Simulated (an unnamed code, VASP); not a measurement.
# Pd: VASP beside the unnamed code

File INCAR:

```
  ALGO = Normal
  EDIFF = 1E-7
  EDIFFG = -0.01
  ENCUT = 630
  GGA = PE
  GGA_COMPAT = False
  IBRION = 2
  ISIF = 3
  ISMEAR = -1
  LASPH = True
  LCHARG = False
  LREAL = False
  LWAVE = False
  NELM = 120
  NELMIN = 4
  NSW = 80
  PREC = Accurate
  SIGMA = 0.1
```

Contents of KPOINTS:

```
k-points
0
Gamma
  5 5 5
```

The input POSCAR:

```
Pd
1.0
    4.9008408999      0.0000000000      0.0000000000
    0.0000000000      4.9008408999      0.0000000000
    0.0000000000      0.0000000000      4.9008408999
Pd
8
Direct
    0.0000000000      0.0000000000      0.0000000000
    0.5000000000      0.5000000000      0.5000000000
    0.2500000000      0.0000000000      0.5000000000
    0.7500000000      0.0000000000      0.5000000000
    0.5000000000      0.2500000000      0.0000000000
    0.5000000000      0.7500000000      0.0000000000
    0.0000000000      0.5000000000      0.2500000000
    0.0000000000      0.5000000000      0.7500000000
```

Input for the unnamed code:

```yaml
crystal:
  lattice:
    - [4.9008408999, 0.0, 0.0]
    - [0.0, 4.9008408999, 0.0]
    - [0.0, 0.0, 4.9008408999]
  atoms:
    - { symbol: Pd, position: [0.0, 0.0, 0.0] }
    - { symbol: Pd, position: [0.5, 0.5, 0.5] }
    - { symbol: Pd, position: [0.25, 0.0, 0.5] }
    - { symbol: Pd, position: [0.75, 0.0, 0.5] }
    - { symbol: Pd, position: [0.5, 0.25, 0.0] }
    - { symbol: Pd, position: [0.5, 0.75, 0.0] }
    - { symbol: Pd, position: [0.0, 0.5, 0.25] }
    - { symbol: Pd, position: [0.0, 0.5, 0.75] }
hamiltonian:
  xc: pbe
  pseudopotentials:
    kind: paw
    paw:
      Pd: "pseudopotentials/Pd.paw"
basis:
  ecutwfc: 420
  fft_grid_basis: typed
kpoints:
  mp_grid: { grid: [5, 5, 5], shift: [0, 0, 0] }
magnetization:
  spin_polarized: false
scf:
  occupations: { method: fermi_dirac, width: 0.1 }
relax:
  max_steps: 60
  f_tol: 0.01
  cell: {}
```

Alike in both runs: task relaxation of cell and atoms; functional PBE; k mesh 5 × 5 × 5; occupations fermi-dirac, width 0.1 eV; no spin polarisation.

|  | VASP | unnamed code |
| --- | --- | --- |
| version | VASP 6.6.1 | unnamed code |
| potentials or method | VASP PAW PBE potentials, release 64 (Pd_sv_GW) | plane waves (420 eV) with PAW, scalar-relativistic |
| plane-wave cutoff (eV) | 630 | 420 |
| valence electrons in the cell | 144 | 144 |

```tsv
	VASP	unnamed code	unnamed code less VASP
relaxed volume (Å³/atom)	15.69	15.79	+0.100
relaxed length of the cell vector where the two differ most in proportion (Å)	5.007	5.018	+0.0106
```
